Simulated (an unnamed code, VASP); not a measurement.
## SrTe7: VASP beside the unnamed code

```xyz
8
Lattice="-3.8855 3.8855 3.8855 3.8855 -3.8855 3.8855 3.8855 3.8855 -3.8855" Properties=species:S:1:pos:R:3 pbc="T T T"
Sr    0.0000    0.0000    0.0000
Te    3.8855    0.0000    0.0000
Te    0.0000    0.0000    3.8855
Te    0.0000    3.8855    0.0000
Te    1.9428    1.9428   -1.9428
Te    1.9428   -1.9428    1.9428
Te   -1.9428    1.9428    1.9428
Te    1.9428    1.9428    1.9428
```

Change from the starting cell: species swapped into the Fe7Co type (Im-3m, No. 229).

Alike in both runs: functional PBE; k mesh 4 × 4 × 4; occupations gaussian, width 0.1 eV; no spin polarisation.

The unnamed code relaxed the structure, and its values are those at the end. VASP's run is a single point on that final structure, the one shown.

```csv
,VASP,unnamed code
version,VASP 6.6.1,unnamed code
potentials or method,"VASP PAW PBE potentials, release 64 (Sr_sv, Te)","scalar-relativistic, plane waves, PAW"
plane-wave cutoff (eV),520,420
valence electrons in the cell,52,122
```

```csv
,VASP,unnamed code,unnamed code less VASP
gap on the k mesh at the Fermi level (eV),none,none,-
pressure (GPa),0.3,0.3,+0.01
```

A gap of «none» marks a metal or a gap that the smearing closes. VASP's potentials hold 52 valence electrons a cell and the unnamed code's 122, so a difference there can come from the potentials and not from the codes.

Spin-orbit coupling is off throughout.

Cost of the runs:

|  | VASP | unnamed code |
| --- | --- | --- |
| wall time | not given | 41 s |
| run on | 1 core | 1 thread |
| processor | Intel Xeon 6975P-C (Granite Rapids) | Arm Neoverse V2 |
| launch command | `mpirun -np 1 vasp_std > vasp.out` | `dft run input.yaml --threads 1 --pin off --max-ram 2048MiB --backend cpu --events-out ev --progress --plain --runs-dir out` |

Each run was timed once on a shared host, so it is rough. The unnamed code's time covers its whole relaxation, of 4 steps. The unnamed code was a development build. These times show the scale of the cost.
